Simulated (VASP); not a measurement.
# GaAs in VASP: notebook

The runs below take GaAs through single point, with PBE+D3(BJ).

Program: VASP 6.6.1. These are calculated values, not measurements. Logs are shortened: lines on timing, memory, paths and dates and some standing lists are left out, and cuts for length are marked.

## 1. The cell of the first run

The cell holds a slab with vacuum, 2 atoms: a = 3.837 Å, b = 3.837 Å, c = 28.000 Å, α = 90.00°, β = 90.00°, γ = 120.00°.

## 2. Single point, PBE+D3(BJ)

INCAR reads:

```
SYSTEM = GaAs
PREC     = Accurate       ! precision mode
ENCUT    = 400            ! plane-wave cutoff, eV
EDIFF    = 1E-6           ! SCF threshold, eV
ISMEAR   = 0              ! smearing method
SIGMA    = 0.02           ! smearing width, eV
LREAL    = .False.        ! projectors in reciprocal space
LASPH    = .True.         ! aspherical terms in the spheres
NELM     = 120            ! most SCF steps
ALGO     = Normal         ! electronic algorithm
ISIF     = 2              ! what is computed and relaxed
LWAVE    = .False.        ! write WAVECAR
LCHARG   = .False.        ! write CHGCAR
LDIPOL   = .True.       
IDIPOL   = 3            
DIPOL    = 0.5 0.5 0.500
GGA      = PE             ! functional
IVDW     = 12             ! dispersion correction
NBANDS   = 16             ! bands
GGA_COMPAT= .False.      
NELMDL   = -8
```

KPOINTS reads:

```
regular mesh
0
Gamma
  9 9 1
  0 0 0
```

POSCAR reads:

```
GaAs
1.0
    3.8370000000      0.0000000000      0.0000000000
   -1.9185000000      3.3229394743      0.0000000000
    0.0000000000      0.0000000000     28.0000000000
Ga As
1 1
Direct
    0.3333333333      0.6666666667      0.5025535714
    0.6666666667      0.3333333333      0.4974464286
```

Potentials or basis: VASP PAW PBE potentials, release 64 (Ga_d, As).

Run with:

```
> cat potpaw_PBE.64/Ga_d/POTCAR potpaw_PBE.64/As/POTCAR > POTCAR
> mpirun -np 1 vasp_std > vasp.out
```

OUTCAR:

```text
SYSTEM = GaAs
   PREC = Accurate
   ENCUT = 400
   EDIFF = 1E-6
   ISMEAR = 0
   LREAL = .False.
   LASPH = .True.
   NELM = 120
   ISIF = 2
   GGA = PE
   IVDW = 12
   NELMDL = -8
 IVDW          = 12

 ion  position               nearest neighbor table
   1  0.333  0.667  0.503-   2 2.22   2 2.22   2 2.22
   2  0.667  0.333  0.497-   1 2.22   1 2.22   1 2.22

  LATTYP: Found a hexagonal cell.
 ALAT       =     3.8370000000
 C/A-ratio  =     7.2973677352

  Lattice vectors:

 A1 = (   3.8370000000,   0.0000000000,   0.0000000000)
 A2 = (  -1.9185000000,   3.3229394743,   0.0000000000)
 A3 = (   0.0000000000,   0.0000000000,  28.0000000000)

Analysis of symmetry for initial positions (statically):
=====================================================================
 Subroutine PRICEL returns:
 Original cell was already a primitive cell.

 Routine SETGRP: Setting up the symmetry group for a
 hexagonal supercell.

 Subroutine GETGRP returns: Found  6 space group operations
 (whereof  6 operations were pure point group operations)
 out of a pool of 24 trial point group operations.

The static configuration has the point symmetry C_3v.

Analysis of symmetry for dynamics (positions and initial velocities):
=====================================================================
 Subroutine PRICEL returns:
 Original cell was already a primitive cell.

 Routine SETGRP: Setting up the symmetry group for a
 hexagonal supercell.

 Subroutine GETGRP returns: Found  6 space group operations
 (whereof  6 operations were pure point group operations)
 out of a pool of 24 trial point group operations.

The dynamic configuration has the point symmetry C_3v.

 Subroutine INISYM returns: Found  6 space group operations
 (whereof  6 operations are pure point group operations),
 and found     1 'primitive' translations

----------------------------------------------------------------------------------------

                                     Primitive cell

  volume of cell :     357.0033

  direct lattice vectors                    reciprocal lattice vectors
     3.837000000  0.000000000  0.000000000     0.260620276  0.150469187  0.000000000
    -1.918500000  3.322939474  0.000000000     0.000000000  0.300938373  0.000000000
     0.000000000  0.000000000 28.000000000     0.000000000  0.000000000  0.035714286

  length of vectors
     3.837000000  3.837000000 28.000000000     0.300938373  0.300938373  0.035714286

  position of ions in fractional coordinates (direct lattice)
     0.333333333  0.666666667  0.502553571
     0.666666667  0.333333333  0.497446429

  ion indices of the primitive-cell ions
   primitive index   ion index
                 1           1
                 2           2

----------------------------------------------------------------------------------------

 KPOINTS: regular mesh

Automatic generation of k-mesh.
 Grid dimensions read from file:
 generate k-points for:    9    9    1

 Generating k-lattice:

  Cartesian coordinates                     Fractional coordinates (reciprocal lattice)
     0.028957808  0.016718799  0.000000000     0.111111111  0.000000000  0.000000000
     0.000000000  0.033437597  0.000000000     0.000000000  0.111111111  0.000000000
     0.000000000  0.000000000  0.035714286     0.000000000  0.000000000  1.000000000

  Length of vectors
     0.033437597  0.033437597  0.035714286

  Shift w.r.t. Gamma in fractional coordinates (k-lattice)
     0.000000000  0.000000000  0.000000000

 Subroutine IBZKPT returns following result:
 ===========================================

 Found     12 irreducible k-points:

 Following reciprocal coordinates:
            Coordinates               Weight
  0.000000  0.000000  0.000000      1.000000
  0.111111  0.000000  0.000000      6.000000
  0.222222  0.000000  0.000000      6.000000
  0.333333  0.000000  0.000000      6.000000
  0.444444  0.000000  0.000000      6.000000
  0.111111  0.111111  0.000000      6.000000
  0.222222  0.111111  0.000000     12.000000
  0.333333  0.111111  0.000000     12.000000
  0.444444  0.111111  0.000000      6.000000
  0.222222  0.222222  0.000000      6.000000
  0.333333  0.222222  0.000000     12.000000
  0.333333  0.333333  0.000000      2.000000
   k-points           NKPTS =     12   k-points in BZ     NKDIM =     12   number of bands    NBANDS=     16
   number of dos      NEDOS =    301   number of ions     NIONS =      2
   total plane-waves  NPLWV = 150528
   dimension x,y,z NGX =    28 NGY =   28 NGZ =  192
   dimension x,y,z NGXF=    56 NGYF=   56 NGZF=  384
   ions per type =               1   1
   NGX,Y,Z   is equivalent  to a cutoff of  12.13, 12.13, 11.40 a.u.
   NGXF,Y,Z  is equivalent  to a cutoff of  24.26, 24.26, 22.80 a.u.
 SYSTEM =  GaAs
   PREC   = accura    normal or accurate (medium, high low for compatibility)
   ISTART =      0    job   : 0-new  1-cont  2-samecut
   ICHARG =      2    charge: 1-file 2-atom 10-const
   ISPIN  =      1    spin polarized calculation?
   LNONCOLLINEAR =      F non collinear calculations
   LSORBIT =      F    spin-orbit coupling
   LASPH  =      T    aspherical Exc in radial PAW
   ENCUT  =  400.0 eV  29.40 Ry    5.42 a.u.   6.26  6.26 45.66*2*pi/ulx,y,z
   NELM   =    120;   NELMIN=  2; NELMDL= -8     # of ELM steps
   EDIFF  = 0.1E-05   stopping-criterion for ELM
   LREAL  =      F    real-space projection
   EDIFFG = 0.1E-04   stopping-criterion for IOM
   NSW    =      0    number of steps for IOM
   IBRION =     -1    ionic relax: 0-MD 1-quasi-New 2-CG
   NFREE  =      0    steps in history (QN), initial steepest desc. (CG)
   ISIF   =      2    stress and relaxation
   ISYM   =      2    0-nonsym 1-usesym 2-fastsym
   POTIM  = 0.5000    time-step for ionic-motion
   TEBEG  =    0.0;   TEEND  =   0.0 temperature during run
   PSTRESS=    0.0 pullay stress
   NELECT =      18.0000    total number of electrons
   NUPDOWN=      -1.0000    fix difference up-down
   EMIN   =  10.00;   EMAX   =-10.00  energy-range for DOS
   EFERMI =   0.00;   METHOD = LEGACY
   ISMEAR =     0;   SIGMA  =   0.02  broadening in eV -4-tet -1-fermi 0-gaus
   EFERMI_NEDOS =   21; number of points for ismear=-14 and -15
   IALGO  =     38    algorithm
   IMIX   =      4    mixing-type and parameters
     AMIX     =   0.40;   BMIX     =  1.00
     AMIX_MAG =   1.60;   BMIX_MAG =  1.00
  volume/ion in A,a.u.               =     178.50      1204.59
  Fermi-wavevector in a.u.,A,eV,Ry     =   0.604795  1.142897  4.976699  0.365777
  Thomas-Fermi vector in A             =   1.658281
   LORBIT       =      0    0 simple, 1 ext, 2 COOP (PROOUT), +10 PAW based schemes
   GGA     = PE    functional components
   LHFCALC =     F    Hartree Fock is set to
   AEXX    =    0.0000 exact exchange contribution
   IVDW    =    12    specifies the selected vdW correction
   LEPSILON=     F    determine dielectric tensor
   LRPA    =     F    only Hartree local field effects (RPA)
 non-spin polarized calculation
 Gauss-broadening in eV      SIGMA  =   0.02
  energy-cutoff  :      400.00
  volume of cell :      357.00
 maximum number of plane-waves:      6523
 NGX is ok and might be reduce to    28
   NGX = 13   NGY = 13   NGZ = 91

 dipolmoment           0.000000      0.000000      0.000001 electrons x Angstroem

 number of electron      18.0000006 magnetization

 dipolmoment           0.000000      0.000000     -0.015839 electrons x Angstroem

 Free energy of the ion-electron system (eV)
  ---------------------------------------------------
  ext. energy  EPLUGINS =         0.00000000
  ---------------------------------------------------
  free energy    TOTEN  =        -6.99634312 eV

  energy without entropy =       -6.99634312  energy(sigma->0) =       -6.99634312

 E-fermi :  -3.9138     XC(G=0):  -1.6147

 val. band max:       -4.0287783070   @ k =   0.3333   0.3333   0.0000
 cond. band min:      -2.4021433144   @ k =   0.0000   0.0000   0.0000
 fundamental gap:      1.6266349926
 Fermi energy:        -3.9137501608

 k-point     1 :       0.0000    0.0000    0.0000
  band No.  band energies     occupation
      1     -19.1236      2.00000
      2     -18.9747      2.00000
      3     -18.9747      2.00000
      4     -18.8313      2.00000
      5     -18.8313      2.00000
      6     -16.1662      2.00000
[... 8 lines left out ...]
     15       1.0949      0.00000
     16       1.5389      0.00000

 k-point     2 :       0.1111    0.0000    0.0000
  band No.  band energies     occupation
      1     -19.1168      2.00000
      2     -18.9698      2.00000
      3     -18.9654      2.00000
      4     -18.8345      2.00000
      5     -18.8316      2.00000
      6     -16.0394      2.00000
[... 8 lines left out ...]
     15       1.5982      0.00000
     16       1.6917      0.00000

 k-point     3 :       0.2222    0.0000    0.0000
  band No.  band energies     occupation
      1     -19.1081      2.00000
      2     -18.9517      2.00000
      3     -18.9415      2.00000
      4     -18.8425      2.00000
      5     -18.8326      2.00000
      6     -15.6636      2.00000
[... 8 lines left out ...]
     15       2.2409      0.00000
     16       2.3324      0.00000

 k-point     4 :       0.3333    0.0000    0.0000
  band No.  band energies     occupation
      1     -19.1090      2.00000
      2     -18.9247      2.00000
      3     -18.9142      2.00000
      4     -18.8514      2.00000
      5     -18.8335      2.00000
      6     -15.0830      2.00000
[... 8 lines left out ...]
     15       3.0636      0.00000
     16       3.2268      0.00000
[... 96 lines left out ...]
 k-point    10 :       0.2222    0.2222    0.0000
  band No.  band energies     occupation
      1     -19.0973      2.00000
      2     -18.9339      2.00000
      3     -18.8955      2.00000
      4     -18.8527      2.00000
      5     -18.8367      2.00000
      6     -14.7602      2.00000
[... 8 lines left out ...]
     15       3.0922      0.00000
     16       3.2648      0.00000

 k-point    11 :       0.3333    0.2222    0.0000
  band No.  band energies     occupation
      1     -19.0938      2.00000
      2     -18.9195      2.00000
      3     -18.8896      2.00000
      4     -18.8552      2.00000
      5     -18.8390      2.00000
      6     -14.2541      2.00000
[... 8 lines left out ...]
     15       4.1257      0.00000
     16       4.3007      0.00000

 k-point    12 :       0.3333    0.3333    0.0000
  band No.  band energies     occupation
      1     -19.0876      2.00000
      2     -18.9166      2.00000
      3     -18.8909      2.00000
      4     -18.8546      2.00000
      5     -18.8415      2.00000
      6     -14.0466      2.00000
[... 8 lines left out ...]
     15       4.3866      0.00000
     16       4.6325      0.00000

------------------------ aborting loop because EDIFF is reached ----------------------------------------

 vacuum level on the upper side and lower side of the slab       (xc-potential included)        -0.117         0.103

 Edisp (eV)   -0.29760

 E8    (eV) :    -0.1419

  FORCE on cell =-STRESS in cart. coord.  units (eV):
  Direction    XX          YY          ZZ          XY          YZ          ZX
  --------------------------------------------------------------------------------------
  -------------------------------------------------------------------------------------
  Total       5.74333     5.74333    -0.00552     0.00000    -0.00000     0.00000
  in kB      25.77520    25.77520    -0.02476     0.00000    -0.00000     0.00000
  external pressure =       17.18 kB  Pullay stress =        0.00 kB

 VOLUME and BASIS-vectors are now :
 -----------------------------------------------------------------------------
  energy-cutoff  :      400.00
  volume of cell :      357.00
      direct lattice vectors                 reciprocal lattice vectors
     3.837000000  0.000000000  0.000000000     0.260620276  0.150469187  0.000000000
    -1.918500000  3.322939474  0.000000000     0.000000000  0.300938373  0.000000000
     0.000000000  0.000000000 28.000000000     0.000000000  0.000000000  0.035714286

 POSITION                                       TOTAL-FORCE (eV/Angst)
 -----------------------------------------------------------------------------------
     -0.00000      2.21529     14.07150        -0.000000      0.000000      0.370787
      1.91850      1.10765     13.92850         0.000000      0.000000     -0.370787
 -----------------------------------------------------------------------------------
    total drift:                                0.000001     -0.000001      0.000187

  FREE ENERGIE OF THE ION-ELECTRON SYSTEM (eV)
  ---------------------------------------------------
  free  energy   TOTEN  =        -7.2939389837 eV

  energy  without entropy=       -7.2939389837  energy(sigma->0) =       -7.29393898

 vacuum level on the upper side and lower side of the slab         0.966         1.191
```

It took 1.8 min on 1 thread of Intel Xeon (Emerald Rapids), shared host; peak memory 0.38 GiB.

What came out:

| Item | Value |
| --- | --- |
| Free energy | -7.2939 eV |
| Largest force | 0.371 eV/Å |
| Band gap on the k mesh | 1.63 eV (least direct gap 2.16 eV) |
| Dispersion energy per atom | -0.149 eV |

Forces in eV/Å, atoms in the order of the input:
```
Ga   0.000  0.000  0.371
As   0.000  0.000 -0.371
```

Levels at points of the mesh, in eV from the valence-band top:
| k point | band 5 | band 6 | band 7 | band 8 | band 9 | band 10 | band 11 | band 12 | band 13 | band 14 |
| --- | --- | --- | --- | --- | --- | --- | --- | --- | --- | --- |
| (0.00, 0.00, 0.00) | -14.80 | -12.14 | -2.60 | -0.55 | -0.55 | 1.63 | 3.95 | 4.86 | 5.02 | 5.02 |

(Part 1 of 2 ends here.)
